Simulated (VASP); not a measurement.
Set up this calculation in VASP 6.6.1, as the native input.

```yaml
Task: single point
Functional: LDA
Potentials_or_basis: VASP PAW LDA potentials, release 64 (Sn_d, Se)
Cutoff: 520 eV
k_mesh: 4 × 10 × 8
Occupations: gaussian, width 0.02 eV
Spin: no spin polarisation
Dipole_correction: no
Further_INCAR_settings: ALGO = Normal; EDIFF = 1e-06; NBANDS = 50
```

The structure of SnSe lies in POSCAR:

```
SnSe
1.0
   11.3119783246      0.0000000000      0.0000000000
    0.0000000000      4.1132384303      0.0000000000
    0.0000000000      0.0000000000      4.3231898031
Sn Se
4 4
Direct
    0.1170709896      0.2500000000      0.0967215592
    0.3829290104      0.7500000000      0.5967215592
    0.6170709896      0.2500000000      0.4032784408
    0.8829290104      0.7500000000      0.9032784408
    0.3576216398      0.2500000000      0.0248927390
    0.1423783602      0.7500000000      0.5248927390
    0.8576216398      0.2500000000      0.4751072610
    0.6423783602      0.7500000000      0.9751072610
```

These files were run (other wordings do the same):

INCAR

```
PREC = Accurate ; ENCUT = 520
EDIFF = 1E-6 ; ISMEAR = 0
SIGMA = 0.02 ; LREAL = False
LASPH = True ; NELM = 100
ALGO = Normal ; ISIF = 2
LWAVE = False ; LCHARG = True
GGA = CA ; LELF = True
LVHAR = True ; NBANDS = 50
```

KPOINTS

```
regular mesh
0
Gamma
  4 10 8
```

Potentials or basis: VASP PAW LDA potentials, release 64 (Sn_d, Se).

Run with:

```sh
$ cat potpaw_LDA.64/Sn_d/POTCAR potpaw_LDA.64/Se/POTCAR > POTCAR
$ mpirun -np 1 vasp_std > vasp.out
```

Results of the run:

```
Pressure               : 0.1 GPa
Largest force          : 0.029 eV/Å
Band gap on the k mesh : 0.43 eV (least direct gap 0.46 eV)
```

Caveat: semilocal functionals underestimate gaps, and a narrow one can read as zero; spin-orbit coupling is left out, which moves the levels of the heavy elements.

It took 14 min on 1 thread of Oxide Virtual Turin-like Processor, on a shared host, peak memory 0.67 GiB.
